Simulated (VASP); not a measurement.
InAs: single point with PBE+D3(BJ)

The system is InAs, a slab with vacuum.

```
In As
1.0
     4.33535    0.00000    0.00000
    -2.16768    3.75453    0.00000
     0.00000    0.00000   18.83906
In As
2 2
Direct
  0.33333 0.66667 0.28690
  0.11111 0.22222 0.45819
  0.66667 0.33333 0.23887
  0.77778 0.55556 0.38705
```

This cell differs from its parent crystal: layers slid over each other, then relaxed in part.

```json
{"Program": "VASP 6.6.1", "Task": "single point", "Functional": "PBE", "Dispersion": "D3(BJ)", "Potentials or basis": "VASP PAW PBE potentials, release 64 (In_d, As)", "Cutoff": "400 eV", "k mesh": "6 × 6 × 1", "Occupations": "gaussian, width 0.05 eV", "Spin": "no spin polarisation", "Dipole correction": "yes", "Further INCAR settings": "ALGO = Normal; EDIFF = 1e-06; NBANDS = 26; NELMDL = -8"}
```

The largest force is 0.353 eV/Å and the band gap on the k mesh is zero (bands 18 and 19 overlap by 0.16 eV). The dispersion energy per atom is -0.226 eV.

Forces on the atoms (eV/Å):
```
In   0.000  0.353 -0.005
In   0.000 -0.256  0.006
As   0.000 -0.324 -0.009
As   0.000  0.227  0.008
```

Levels at points of the mesh, in eV from the Fermi level:
```csv
k point,band 14,band 15,band 16,band 17,band 18,band 19,band 20,band 21,band 22,band 23
"(0.00, 0.00, 0.00)",-2.39,-1.64,-0.90,-0.79,0.04,0.28,1.51,1.76,3.52,3.75
"(0.50, 0.00, 0.00)",-4.75,-2.92,-2.10,-1.65,-1.02,0.86,1.46,2.47,3.04,4.52
"(0.00, 0.50, 0.00)",-4.79,-2.88,-2.70,-0.81,-0.55,-0.13,0.48,2.51,4.01,4.46
```

Run time: 2.2 min on 1 thread of Intel Xeon 8481C, on a shared host, peak memory 0.34 GiB.

Caveat: the cell differs from its parent crystal (layers slid over each other, then relaxed in part); spin-orbit coupling is left out, which moves the levels of the heavy elements.
